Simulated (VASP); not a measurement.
Here is a VASP 6.6.1 calculation.

The input POSCAR:

```
NaCl
1.0
    2.8885381993      2.8885381993      0.0000000000
   -2.8885381993      2.8885381993      0.0000000000
    0.0000000000      2.8885381993      2.8885381993
Na Cl
1 1
Direct
    0.0000000000      0.0000000000      0.0000000000
    0.5000000000      0.5000000000      0.0000000000
```

File INCAR.step1:

```
  ALGO = Normal
  EDIFF = 1E-5
  ENCUT = 1250
  GGA = PE
  GGA_COMPAT = F
  ISMEAR = 0
  LASPH = T
  LCHARG = F
  LREAL = F
  LWAVE = T
  NBANDS = 15
  NELM = 120
  PREC = Accurate
  SIGMA = 0.01
```

Contents of INCAR.step2:

```
  ALGO = Normal
  EDIFF = 1E-6
  ENCUT = 1250
  GGA_COMPAT = F
  ISIF = 2
  ISMEAR = 0
  ISTART = 1
  LASPH = T
  LCHARG = F
  LMIXTAU = T
  LREAL = F
  LWAVE = F
  METAGGA = R2SCAN
  NBANDS = 15
  NELM = 120
  PREC = Accurate
  SIGMA = 0.01
```

The input KPOINTS:

```
k-points
0
Gamma
  8 8 8
```

Potentials or basis: VASP PAW PBE potentials, release 64 (Na_sv, Cl).

The run is started by

```sh
$ cat potpaw_PBE.64/Na_sv/POTCAR potpaw_PBE.64/Cl/POTCAR > POTCAR
$ cp INCAR.step1 INCAR
$ mpirun -np 1 vasp_std > vasp.out
$ cp INCAR.step2 INCAR
$ mpirun -np 1 vasp_std > vasp.out
```

(1) What does it give for the pressure?

(2) Predict the band gap on the k mesh.

Answers

(1) -2.0 GPa.

(2) 5.61 eV.

Caveat: the PAW data sets were made with another functional, which shifts forces and pressure a little.

Timing: the r2SCAN single point behind this (2 atoms in its input) took 3.6 min of wall time on one MPI rank of Intel Xeon Platinum 8259CL (Skylake/Cascade Lake). The host was shared, so the time is rough.
